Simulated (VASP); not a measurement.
# ZnS (F-43m) in VASP: further runs, part 2 of 2

VASP 6.6.1. The steps go on from the part before.

### Step 3. Single point, r2SCAN

File POSCAR:

```
ZnS
1.0
    0.0000000000      2.6945511714      2.6945511714
    2.6945511714      0.0000000000      2.6945511714
    2.6945511714      2.6945511714      0.0000000000
Zn S
1 1
Direct
    0.0000000000      0.0000000000      0.0000000000
    0.7500000000      0.7500000000      0.7500000000
```

File INCAR.step1:

```
PREC     = Accurate       # precision mode
ENCUT    = 550            # plane-wave cutoff, eV
ISMEAR   = 0              # smearing method
SIGMA    = 0.02           # smearing width, eV
LREAL    = False          # projectors in reciprocal space
LASPH    = True           # aspherical terms in the spheres
NELM     = 120            # most SCF steps
NBANDS   = 16             # bands
GGA      = PE             # functional
ALGO     = Normal         # electronic algorithm
EDIFF    = 1E-5           # SCF threshold, eV
LWAVE    = True           # write WAVECAR
LCHARG   = False          # write CHGCAR
GGA_COMPAT= False
```

File INCAR.step2:

```
PREC     = Accurate       # precision mode
ENCUT    = 550            # plane-wave cutoff, eV
EDIFF    = 1E-6           # SCF threshold, eV
ISMEAR   = 0              # smearing method
SIGMA    = 0.02           # smearing width, eV
LREAL    = False          # projectors in reciprocal space
LASPH    = True           # aspherical terms in the spheres
NELM     = 120            # most SCF steps
ALGO     = Normal         # electronic algorithm
ISIF     = 2              # what is computed and relaxed
LWAVE    = False          # write WAVECAR
LCHARG   = False          # write CHGCAR
METAGGA  = R2SCAN         # meta-GGA
LMIXTAU  = True         
NBANDS   = 16             # bands
ISTART   = 1            
GGA_COMPAT= False
```

File KPOINTS:

```
Automatic mesh
0
Gamma
  8 8 8
```

Potentials or basis: VASP PAW PBE potentials, release 64 (Zn, S).

Launch:

```
$ cat potpaw_PBE.64/Zn/POTCAR potpaw_PBE.64/S/POTCAR > POTCAR
$ cp INCAR.step1 INCAR
$ mpirun -np 1 vasp_std > vasp.out
$ cp INCAR.step2 INCAR
$ mpirun -np 1 vasp_std > vasp.out
```

OUTCAR:

```text
PREC = Accurate
   ENCUT = 550
   EDIFF = 1E-6
   ISMEAR = 0
   LREAL = False
   LASPH = True
   NELM = 120
   ISIF = 2
   METAGGA = R2SCAN
   ISTART = 1

 ion  position               nearest neighbor table
   1  0.000  0.000  0.000-   2 2.33   2 2.33   2 2.33   2 2.33
   2  0.750  0.750  0.750-   1 2.33   1 2.33   1 2.33   1 2.33

  LATTYP: Found a face centered cubic cell.
 ALAT       =     5.3891023428

  Lattice vectors:

 A1 = (   0.0000000000,   2.6945511714,   2.6945511714)
 A2 = (   2.6945511714,   0.0000000000,   2.6945511714)
 A3 = (   2.6945511714,   2.6945511714,   0.0000000000)

Analysis of symmetry for initial positions (statically):
=====================================================================
 Subroutine PRICEL returns:
 Original cell was already a primitive cell.

 Routine SETGRP: Setting up the symmetry group for a
 face centered cubic supercell.

 Subroutine GETGRP returns: Found 24 space group operations
 (whereof 24 operations were pure point group operations)
 out of a pool of 48 trial point group operations.

The static configuration has the point symmetry T_d .

Analysis of symmetry for dynamics (positions and initial velocities):
=====================================================================
 Subroutine PRICEL returns:
 Original cell was already a primitive cell.

 Routine SETGRP: Setting up the symmetry group for a
 face centered cubic supercell.

 Subroutine GETGRP returns: Found 24 space group operations
 (whereof 24 operations were pure point group operations)
 out of a pool of 48 trial point group operations.

The dynamic configuration has the point symmetry T_d .

 Subroutine INISYM returns: Found 24 space group operations
 (whereof 24 operations are pure point group operations),
 and found     1 'primitive' translations

----------------------------------------------------------------------------------------

                                     Primitive cell

  volume of cell :      39.1281
[... 109 lines left out ...]
     AMIX_MAG =   1.60;   BMIX_MAG =  1.00
  volume/ion in A,a.u.               =      19.56       132.02
  Fermi-wavevector in a.u.,A,eV,Ry     =   1.263773  2.388186 21.730183  1.597123
  Thomas-Fermi vector in A             =   2.397113
   LORBIT       =      0    0 simple, 1 ext, 2 COOP (PROOUT), +10 PAW based schemes
   METAGGA = R2SCAN    functional components
   LHFCALC =     F    Hartree Fock is set to
   AEXX    =    0.0000 exact exchange contribution
   IVDW    =     0    specifies the selected vdW correction
   LEPSILON=     F    determine dielectric tensor
   LRPA    =     F    only Hartree local field effects (RPA)
 non-spin polarized calculation
 Gauss-broadening in eV      SIGMA  =   0.02
  energy-cutoff  :      550.00
  volume of cell :       39.13
 maximum number of plane-waves:      1162
 NGX is ok and might be reduce to    30

 number of electron      18.0000017 magnetization

 Free energy of the ion-electron system (eV)
  ---------------------------------------------------
  ext. energy  EPLUGINS =         0.00000000
  ---------------------------------------------------
  free energy    TOTEN  =       -18.86637727 eV

  energy without entropy =      -18.86637727  energy(sigma->0) =      -18.86637727

 E-fermi :   2.0771     XC(G=0): -10.3261

 val. band max:        1.9089213733   @ k =   0.0000   0.0000   0.0000
 cond. band min:       4.6223440007   @ k =   0.0000   0.0000   0.0000
 fundamental gap:      2.7134226274
 Fermi energy:         2.0770788339

 k-point     1 :       0.0000    0.0000    0.0000
  band No.  band energies     occupation
      1     -11.8262      2.00000
      2      -4.6235      2.00000
      3      -4.6235      2.00000
      4      -4.6235      2.00000
      5      -4.0673      2.00000
      6      -4.0673      2.00000
[... 433 lines left out ...]
      3      -4.4217      2.00000
      4      -4.1279      2.00000
      5      -4.0559      2.00000
      6      -3.7976      2.00000
[... 8 lines left out ...]
     15      16.0907      0.00000
     16      16.9598      0.00000

 [... further k-points ...]

------------------------ aborting loop because EDIFF is reached ----------------------------------------

  FORCE on cell =-STRESS in cart. coord.  units (eV):
  Direction    XX          YY          ZZ          XY          YZ          ZX
  --------------------------------------------------------------------------------------
  -------------------------------------------------------------------------------------
  Total       -0.0027989     -0.0027989     -0.0027989      0.0000000     -0.0000000     -0.0000000
  in kB       -0.1146061     -0.1146061     -0.1146061      0.0000000     -0.0000000     -0.0000000
  external PRESSURE =      -0.1146061 kB  Pullay stress =       0.0000000 kB

 VOLUME and BASIS-vectors are now :
 -----------------------------------------------------------------------------
  energy-cutoff  :      550.00
  volume of cell :       39.13
      direct lattice vectors                 reciprocal lattice vectors
     0.000000000  2.694551171  2.694551171    -0.185559660  0.185559660  0.185559660
     2.694551171  0.000000000  2.694551171     0.185559660 -0.185559660  0.185559660
     2.694551171  2.694551171  0.000000000     0.185559660  0.185559660 -0.185559660

 POSITION                                       TOTAL-FORCE (eV/Angst)
 -----------------------------------------------------------------------------------
      0.00000      0.00000      0.00000        -0.000000     -0.000000     -0.000000
      4.04183      4.04183      4.04183         0.000000      0.000000      0.000000
 -----------------------------------------------------------------------------------
    total drift:                                0.000001      0.000001      0.000001

  FREE ENERGIE OF THE ION-ELECTRON SYSTEM (eV)
  ---------------------------------------------------
  free  energy   TOTEN  =       -18.8663772747 eV

  energy  without entropy=      -18.8663772747  energy(sigma->0) =      -18.86637727
```

OUTCAR.step1:

```text
PREC = Accurate
   ENCUT = 550
   ISMEAR = 0
   LREAL = False
   LASPH = True
[... 678 lines left out ...]
      0.00000      0.00000      0.00000        -0.000000     -0.000000     -0.000000
      4.04183      4.04183      4.04183         0.000000      0.000000      0.000000
 -----------------------------------------------------------------------------------
    total drift:                                0.000000      0.000000      0.000000

  FREE ENERGIE OF THE ION-ELECTRON SYSTEM (eV)
  ---------------------------------------------------
  free  energy   TOTEN  =        -6.8427879761 eV

  energy  without entropy=       -6.8427879761  energy(sigma->0) =       -6.84278798
```

OSZICAR.step1:

```text
N       E                     dE             d eps       ncg     rms          rms(c)
DAV:   1     0.933313037627E+02    0.93331E+02   -0.93602E+03   928   0.142E+03
DAV:   2    -0.122914716541E+01   -0.94560E+02   -0.87687E+02  1064   0.268E+02
DAV:   3    -0.720654072288E+01   -0.59774E+01   -0.59508E+01  1160   0.653E+01
DAV:   4    -0.726982418674E+01   -0.63283E-01   -0.63271E-01  1160   0.689E+00
DAV:   5    -0.727054295857E+01   -0.71877E-03   -0.71877E-03  1168   0.707E-01    0.698E+00
DAV:   6    -0.686373210214E+01    0.40681E+00   -0.73539E-01  1384   0.301E+01    0.545E+00
DAV:   7    -0.684311936214E+01    0.20613E-01   -0.25260E-01  1128   0.455E+00    0.276E+00
DAV:   8    -0.684239575151E+01    0.72361E-03   -0.51768E-03  1168   0.889E-01    0.722E-01
DAV:   9    -0.684262719468E+01   -0.23144E-03   -0.12673E-03  1144   0.283E-01    0.969E-02
DAV:  10    -0.684279770182E+01   -0.17051E-03   -0.23979E-04  1096   0.126E-01    0.456E-02
DAV:  11    -0.684278764045E+01    0.10061E-04   -0.32925E-05  1120   0.636E-02    0.820E-03
DAV:  12    -0.684278797609E+01   -0.33564E-06   -0.29746E-06   600   0.183E-02
   1 F= -.68427880E+01 E0= -.68427880E+01  d E =-.575431E-16
```

It took 83 s on 1 thread of Intel Xeon 8481C, shared host; peak memory 0.18 GiB.

Results:

```
Free energy            : -18.8664 eV
Pressure               : 0.0 GPa
Band gap on the k mesh : 2.71 eV
```

Levels at points of the mesh, in eV from the valence-band top:
```tsv
k point	band 6	band 7	band 8	band 9	band 10	band 11	band 12	band 13
(0.00, 0.00, 0.00)	-5.98	0.00	0.00	0.00	2.71	6.90	6.90	6.90
(0.50, 0.00, 0.00)	-5.78	-5.45	-0.90	-0.90	3.83	7.39	7.39	9.45
(0.50, 0.50, 0.00)	-5.76	-4.65	-2.31	-2.31	3.71	4.48	11.83	12.88
```

Caveat: the PAW data sets were made with another functional, which shifts forces and pressure a little.
